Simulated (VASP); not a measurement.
# SiO2 (P2_13) in VASP: electric field gradients with r2SCAN

Aim: the electric field gradients of SiO2 with r2SCAN.

Program: VASP 6.6.1. These are calculated values, not measurements. Logs are shortened: lines on timing, memory, paths and dates and some standing lists are left out, and cuts for length are marked.

## (1) The cell of the first run

Symmetry: P2_13, No. 198, cubic system. Conventional cell: a = 7.160 Å, b = 7.160 Å, c = 7.160 Å, α = 90.00°, β = 90.00°, γ = 90.00°. Within 2.1 Å of Si (site symmetry 3) lie 4 O at 1.61 to 1.62 Å. Si (site symmetry 3) has 4 O at 1.61 to 1.62 Å within 2.1 Å. Within 2.1 Å of O (site symmetry 3) lie 2 Si at 1.61 Å. O (site symmetry 1) has 2 Si at 1.62 Å within 2.2 Å.

## (2) Electric field gradients, r2SCAN

POSCAR reads:

```
SiO2
1.0
    7.1600000000      0.0000000000      0.0000000000
    0.0000000000      7.1600000000      0.0000000000
    0.0000000000      0.0000000000      7.1600000000
Si O
8 16
Direct
    0.2807081728      0.2807081728      0.2807081728
    0.2192918272      0.7192918272      0.7807081728
    0.7807081728      0.2192918272      0.7192918272
    0.7192918272      0.7807081728      0.2192918272
    1.0205836497      1.0205836497      1.0205836497
    0.4794163503     -0.0205836497      0.5205836497
    0.5205836497      0.4794163503     -0.0205836497
   -0.0205836497      0.5205836497      0.4794163503
    0.1505388218      0.1505388218      0.1505388218
    0.3494611782      0.8494611782      0.6505388218
    0.6505388218      0.3494611782      0.8494611782
    0.8494611782      0.6505388218      0.3494611782
    0.6398190416      0.6615812800      0.0434330203
    0.8601809584      0.3384187200      0.5434330203
    0.1398190416      0.8384187200      0.9565669797
    0.3601809584      0.1615812800      0.4565669797
    0.0434330203      0.6398190416      0.6615812800
    0.5434330203      0.8601809584      0.3384187200
    0.9565669797      0.1398190416      0.8384187200
    0.4565669797      0.3601809584      0.1615812800
    0.6615812800      0.0434330203      0.6398190416
    0.3384187200      0.5434330203      0.8601809584
    0.8384187200      0.9565669797      0.1398190416
    0.1615812800      0.4565669797      0.3601809584
```

INCAR.step1 reads:

```
SYSTEM = SiO2
ALGO     = Normal         ! electronic algorithm
EDIFF    = 1E-4           ! SCF threshold, eV
ENCUT    = 520            ! plane-wave cutoff, eV
GGA      = PE             ! functional
ISMEAR   = -1             ! smearing method
LASPH    = .True.         ! aspherical terms in the spheres
LCHARG   = .False.        ! write CHGCAR
LREAL    = Auto         
LWAVE    = .True.         ! write WAVECAR
NBANDS   = 82             ! bands
NELM     = 100            ! most SCF steps
PREC     = Accurate       ! precision mode
SIGMA    = 0.02           ! smearing width, eV
```

INCAR.step2 reads:

```
SYSTEM = SiO2
ALGO     = Normal         ! electronic algorithm
EDIFF    = 1E-8           ! SCF threshold, eV
ENCUT    = 520            ! plane-wave cutoff, eV
ISIF     = 2              ! what is computed and relaxed
ISMEAR   = -1             ! smearing method
ISTART   = 1            
LASPH    = .True.         ! aspherical terms in the spheres
LCHARG   = .False.        ! write CHGCAR
LEFG     = .True.       
LMIXTAU  = .True.       
LREAL    = Auto         
LWAVE    = .False.        ! write WAVECAR
METAGGA  = R2SCAN         ! meta-GGA
NBANDS   = 82             ! bands
NELM     = 100            ! most SCF steps
PREC     = Accurate       ! precision mode
SIGMA    = 0.02           ! smearing width, eV
```

KPOINTS reads:

```
k-points
0
Gamma
  4 4 4
  0 0 0
```

Potentials or basis: VASP PAW PBE potentials, release 64 (Si, O).

Run with:

```sh
$ cat potpaw_PBE.64/Si/POTCAR potpaw_PBE.64/O/POTCAR > POTCAR
$ cp INCAR.step1 INCAR
$ mpirun -np 1 vasp_std > vasp.out
$ cp INCAR.step2 INCAR
$ mpirun -np 1 vasp_std > vasp.out
```

OUTCAR:

```text
SYSTEM = SiO2
   EDIFF = 1E-8
   ENCUT = 520
   ISIF = 2
   ISMEAR = -1
   ISTART = 1
   LASPH = .True.
   LREAL = Auto
   METAGGA = R2SCAN
   NELM = 100
   PREC = Accurate

 ion  position               nearest neighbor table
   1  0.281  0.281  0.281-   9 1.61  16 1.62  20 1.62  24 1.62   7 3.10   8 3.10   6 3.10
   2  0.219  0.719  0.781-  10 1.61  15 1.62  17 1.62  22 1.62   7 3.10   8 3.10   5 3.10
   3  0.781  0.219  0.719-  11 1.61  14 1.62  19 1.62  21 1.62   6 3.10   8 3.10   5 3.10
   4  0.719  0.781  0.219-  12 1.61  13 1.62  18 1.62  23 1.62   6 3.10   7 3.10   5 3.10
   5  0.021  0.021  0.021-   9 1.61  15 1.62  19 1.62  23 1.62   3 3.10   4 3.10   2 3.10
   6  0.479  0.979  0.521-  10 1.61  16 1.62  18 1.62  21 1.62   3 3.10   4 3.10   1 3.10
   7  0.521  0.479  0.979-  11 1.61  13 1.62  20 1.62  22 1.62   2 3.10   4 3.10   1 3.10
   8  0.979  0.521  0.479-  12 1.61  14 1.62  17 1.62  24 1.62   2 3.10   3 3.10   1 3.10
   9  0.151  0.151  0.151-   5 1.61   1 1.61
  10  0.349  0.849  0.651-   6 1.61   2 1.61
  11  0.651  0.349  0.849-   7 1.61   3 1.61
  12  0.849  0.651  0.349-   8 1.61   4 1.61
  13  0.640  0.662  0.043-   4 1.62   7 1.62
  14  0.860  0.338  0.543-   3 1.62   8 1.62
[... 8 lines left out ...]
  23  0.838  0.957  0.140-   4 1.62   5 1.62
  24  0.162  0.457  0.360-   1 1.62   8 1.62

  LATTYP: Found a simple cubic cell.
 ALAT       =     7.1600000000

  Lattice vectors:

 A1 = (   7.1600000000,   0.0000000000,   0.0000000000)
 A2 = (   0.0000000000,   7.1600000000,   0.0000000000)
 A3 = (   0.0000000000,   0.0000000000,   7.1600000000)

Analysis of symmetry for initial positions (statically):
=====================================================================
 Subroutine PRICEL returns:
 Original cell was already a primitive cell.

 Routine SETGRP: Setting up the symmetry group for a
 simple cubic supercell.

 Subroutine GETGRP returns: Found 12 space group operations
 (whereof  3 operations were pure point group operations)
 out of a pool of 48 trial point group operations.

The static configuration has the point symmetry C_3 .
 The point group associated with its full space group is T   .

Analysis of symmetry for dynamics (positions and initial velocities):
=====================================================================
 Subroutine PRICEL returns:
 Original cell was already a primitive cell.

 Routine SETGRP: Setting up the symmetry group for a
 simple cubic supercell.

 Subroutine GETGRP returns: Found 12 space group operations
 (whereof  3 operations were pure point group operations)
 out of a pool of 48 trial point group operations.

The dynamic configuration has the point symmetry C_3 .
 The point group associated with its full space group is T   .

 Subroutine INISYM returns: Found 12 space group operations
 (whereof  3 operations are pure point group operations),
 and found     1 'primitive' translations

----------------------------------------------------------------------------------------

                                     Primitive cell

  volume of cell :     367.0617

  direct lattice vectors                    reciprocal lattice vectors
     7.160000000  0.000000000  0.000000000     0.139664804  0.000000000  0.000000000
     0.000000000  7.160000000  0.000000000     0.000000000  0.139664804  0.000000000
     0.000000000  0.000000000  7.160000000     0.000000000  0.000000000  0.139664804

  length of vectors
     7.160000000  7.160000000  7.160000000     0.139664804  0.139664804  0.139664804

  position of ions in fractional coordinates (direct lattice)
     0.280708173  0.280708173  0.280708173
     0.219291827  0.719291827  0.780708173
     0.780708173  0.219291827  0.719291827
     0.719291827  0.780708173  0.219291827
     0.020583650  0.020583650  0.020583650
     0.479416350  0.979416350  0.520583650
[... 16 lines left out ...]
     0.838418720  0.956566980  0.139819042
     0.161581280  0.456566980  0.360180958

  ion indices of the primitive-cell ions
   primitive index   ion index
[... 87 lines left out ...]
   NFREE  =      0    steps in history (QN), initial steepest desc. (CG)
   ISIF   =      2    stress and relaxation
   ISYM   =      2    0-nonsym 1-usesym 2-fastsym
   POTIM  = 0.5000    time-step for ionic-motion
   TEBEG  =    0.0;   TEEND  =   0.0 temperature during run
   PSTRESS=    0.0 pullay stress
   NELECT =     128.0000    total number of electrons
   NUPDOWN=      -1.0000    fix difference up-down
   EMIN   =  10.00;   EMAX   =-10.00  energy-range for DOS
   EFERMI =   0.00;   METHOD = LEGACY
   ISMEAR =    -1;   SIGMA  =   0.02  broadening in eV -4-tet -1-fermi 0-gaus
   EFERMI_NEDOS =   21; number of points for ismear=-14 and -15
   IALGO  =     38    algorithm
   IMIX   =      4    mixing-type and parameters
     AMIX     =   0.40;   BMIX     =  1.00
     AMIX_MAG =   1.60;   BMIX_MAG =  1.00
  volume/ion in A,a.u.               =      15.29       103.21
  Fermi-wavevector in a.u.,A,eV,Ry     =   1.152299  2.177529 18.065716  1.327793
  Thomas-Fermi vector in A             =   2.288951
   LORBIT       =      0    0 simple, 1 ext, 2 COOP (PROOUT), +10 PAW based schemes
   METAGGA = R2SCAN    functional components
   LHFCALC =     F    Hartree Fock is set to
   AEXX    =    0.0000 exact exchange contribution
   IVDW    =     0    specifies the selected vdW correction
   LEPSILON=     F    determine dielectric tensor
   LRPA    =     F    only Hartree local field effects (RPA)
 non-spin polarized calculation
  energy-cutoff  :      520.00
  volume of cell :      367.06
 maximum number of plane-waves:      9952
 NGX is ok and might be reduce to    54

 number of electron     128.0000007 magnetization

 Free energy of the ion-electron system (eV)
  ---------------------------------------------------
  ext. energy  EPLUGINS =         0.00000000
  ---------------------------------------------------
  free energy    TOTEN  =      -238.19039965 eV

  energy without entropy =     -238.19039965  energy(sigma->0) =     -238.19039965

 E-fermi :  -0.4173     XC(G=0):  -8.4980

 val. band max:       -0.8774207507   @ k =   0.5000   0.5000   0.5000
 cond. band min:       5.4159398121   @ k =   0.0000   0.0000   0.0000
 fundamental gap:      6.2933605628
 Fermi energy:        -0.4172646271

 k-point     1 :       0.0000    0.0000    0.0000
  band No.  band energies     occupation
      1     -21.0642      2.00000
      2     -20.1891      2.00000
      3     -20.1891      2.00000
      4     -20.1891      2.00000
      5     -20.1803      2.00000
      6     -20.1803      2.00000
[... 858 lines left out ...]
     75       9.1127      0.00000
     76       9.1127      0.00000
 [bands above 76 left out]

------------------------ aborting loop because EDIFF is reached ----------------------------------------

  FORCE on cell =-STRESS in cart. coord.  units (eV):
  Direction    XX          YY          ZZ          XY          YZ          ZX
  --------------------------------------------------------------------------------------
  -------------------------------------------------------------------------------------
  Total       -7.7351512     -7.7351512     -7.7351512     -0.0000000     -0.0000000      0.0000000
  in kB      -33.7629452    -33.7629452    -33.7629452     -0.0000000     -0.0000000      0.0000000
  external PRESSURE =     -33.7629452 kB  Pullay stress =       0.0000000 kB

 VOLUME and BASIS-vectors are now :
 -----------------------------------------------------------------------------
  energy-cutoff  :      520.00
  volume of cell :      367.06
      direct lattice vectors                 reciprocal lattice vectors
     7.160000000  0.000000000  0.000000000     0.139664804  0.000000000  0.000000000
     0.000000000  7.160000000  0.000000000     0.000000000  0.139664804  0.000000000
     0.000000000  0.000000000  7.160000000     0.000000000  0.000000000  0.139664804

 POSITION                                       TOTAL-FORCE (eV/Angst)
 -----------------------------------------------------------------------------------
      2.00987      2.00987      2.00987         0.028340      0.028340      0.028340
      1.57013      5.15013      5.58987        -0.028340     -0.028340      0.028340
      5.58987      1.57013      5.15013         0.028340     -0.028340     -0.028340
      5.15013      5.58987      1.57013        -0.028340      0.028340     -0.028340
      0.14738      0.14738      0.14738         0.019775      0.019775      0.019775
      3.43262      7.01262      3.72738        -0.019775     -0.019775      0.019775
[... 16 lines left out ...]
      6.00308      6.84902      1.00110         0.115429     -0.207697     -0.091536
      1.15692      3.26902      2.57890        -0.115429     -0.207697      0.091536
 -----------------------------------------------------------------------------------
    total drift:                                0.000000      0.000001      0.000000

  FREE ENERGIE OF THE ION-ELECTRON SYSTEM (eV)
  ---------------------------------------------------
  free  energy   TOTEN  =      -238.1903996511 eV

  energy  without entropy=     -238.1903996511  energy(sigma->0) =     -238.19039965

 Electric field gradients (V/A^2)
---------------------------------------------------------------------
 ion       V_xx      V_yy      V_zz      V_xy      V_xz      V_yz
---------------------------------------------------------------------
   1      -0.000    -0.000     0.000     1.950     1.950     1.950
   2      -0.000    -0.000     0.000     1.950    -1.950    -1.950
   3      -0.000     0.000     0.000    -1.950    -1.950     1.950
   4      -0.000    -0.000     0.000    -1.950     1.950    -1.950
   5       0.000     0.000     0.000    -0.805    -0.805    -0.805
   6       0.000     0.000     0.000    -0.805     0.805     0.805
[... 16 lines left out ...]
  23      19.274     2.323   -21.596    48.757   -48.461   -33.325
  24      19.274     2.323   -21.596   -48.757   -48.461    33.325
---------------------------------------------------------------------

 Electric field gradients after diagonalization (V/A^2)
 (convention: |V_zz| > |V_xx| > |V_yy|)
----------------------------------------------------------------------
 ion       V_xx      V_yy      V_zz     asymmetry (V_yy - V_xx)/ V_zz
----------------------------------------------------------------------
   1      -1.950    -1.950     3.900       0.000
   2      -1.950    -1.950     3.900       0.000
   3      -1.950    -1.950     3.900       0.000
   4      -1.950    -1.950     3.900       0.000
   5       0.805     0.805    -1.610       0.000
   6       0.805     0.805    -1.610       0.000
[... 16 lines left out ...]
  23     -53.783   -37.050    90.833       0.184
  24     -53.783   -37.050    90.833       0.184
----------------------------------------------------------------------

           NMR quadrupolar parameters

 Cq : quadrupolar parameter    Cq=e*Q*V_zz/h
 eta: asymmetry parameters     (V_yy - V_xx)/ V_zz
 Q  : nuclear electric quadrupole moment in mb (millibarn)
----------------------------------------------------------------------
 ion       Cq(MHz)       eta       Q (mb)
----------------------------------------------------------------------
   1       0.009       0.000       1.000
   2       0.009       0.000       1.000
   3       0.009       0.000       1.000
   4       0.009       0.000       1.000
   5      -0.004       0.000       1.000
   6      -0.004       0.000       1.000
[... 16 lines left out ...]
  23       0.220       0.184       1.000
  24       0.220       0.184       1.000
----------------------------------------------------------------------
```

It took 41 min on 1 thread of Intel Xeon 8259CL, shared host; peak memory 0.54 GiB.

What came out:

- Free energy: -238.1904 eV
- Pressure: -3.4 GPa
- Largest force: 0.255 eV/Å
- Band gap on the k mesh: 6.29 eV
- Largest electric field gradient by atom: Si +3.9, -1.6 (each value once); O +99.0, +90.8 (each value once) V/Å²

Forces on the atoms (eV/Å):
```
Si   0.028  0.028  0.028
Si  -0.028 -0.028  0.028
Si   0.028 -0.028 -0.028
Si  -0.028  0.028 -0.028
Si   0.020  0.020  0.020
Si  -0.020 -0.020  0.020
Si   0.020 -0.020 -0.020
Si  -0.020  0.020 -0.020
O    0.020  0.020  0.020
O   -0.020 -0.020  0.020
O    0.020 -0.020 -0.020
O   -0.020  0.020 -0.020
O   -0.092 -0.115  0.208
O    0.092  0.115  0.208
O   -0.092  0.115 -0.208
O    0.092 -0.115 -0.208
O    0.208 -0.092 -0.115
O    0.208  0.092  0.115
O   -0.208 -0.092  0.115
O   -0.208  0.092 -0.115
O   -0.115  0.208 -0.092
O    0.115  0.208  0.092
O    0.115 -0.208 -0.092
O   -0.115 -0.208  0.092
```

Levels at points of the mesh, in eV from the valence-band top:
```tsv
k point	band 61	band 62	band 63	band 64	band 65	band 66	band 67	band 68
(0.00, 0.00, 0.00)	-0.39	0.00	0.00	0.00	6.29	9.38	9.38	9.38
(0.50, 0.00, 0.00)	-0.24	-0.24	-0.23	-0.23	7.46	7.46	9.68	9.68
(0.50, 0.50, 0.00)	-0.23	-0.23	-0.12	-0.12	8.32	8.32	8.37	8.37
(0.50, 0.50, 0.50)	0.00	0.00	0.00	0.00	8.72	8.72	8.72	8.72
```

Electric field gradients, principal values (V/Å²):
```tsv
atom	least	middle	greatest (by size)
1 Si	-1.950	-1.950	3.900
2 Si	-1.950	-1.950	3.900
3 Si	-1.950	-1.950	3.900
4 Si	-1.950	-1.950	3.900
5 Si	0.805	0.805	-1.610
6 Si	0.805	0.805	-1.610
7 Si	0.805	0.805	-1.610
8 Si	0.805	0.805	-1.610
9 O	-49.481	-49.481	98.961
10 O	-49.481	-49.481	98.961
11 O	-49.481	-49.481	98.961
12 O	-49.481	-49.481	98.961
13 O	-37.050	-53.783	90.833
14 O	-37.050	-53.783	90.833
15 O	-37.050	-53.783	90.833
16 O	-37.050	-53.783	90.833
17 O	-37.050	-53.783	90.833
18 O	-37.050	-53.783	90.833
19 O	-37.050	-53.783	90.833
20 O	-37.050	-53.783	90.833
21 O	-37.050	-53.783	90.833
22 O	-37.050	-53.783	90.833
23 O	-37.050	-53.783	90.833
24 O	-37.050	-53.783	90.833
```

Caveat: the cell stands under tension; without QUAD_EFG the Cq values of the log hold for a quadrupole moment of 1 mb, not for the nuclei; the PAW data sets were made with another functional, which shifts forces and pressure a little. A k mesh can miss the band edges.
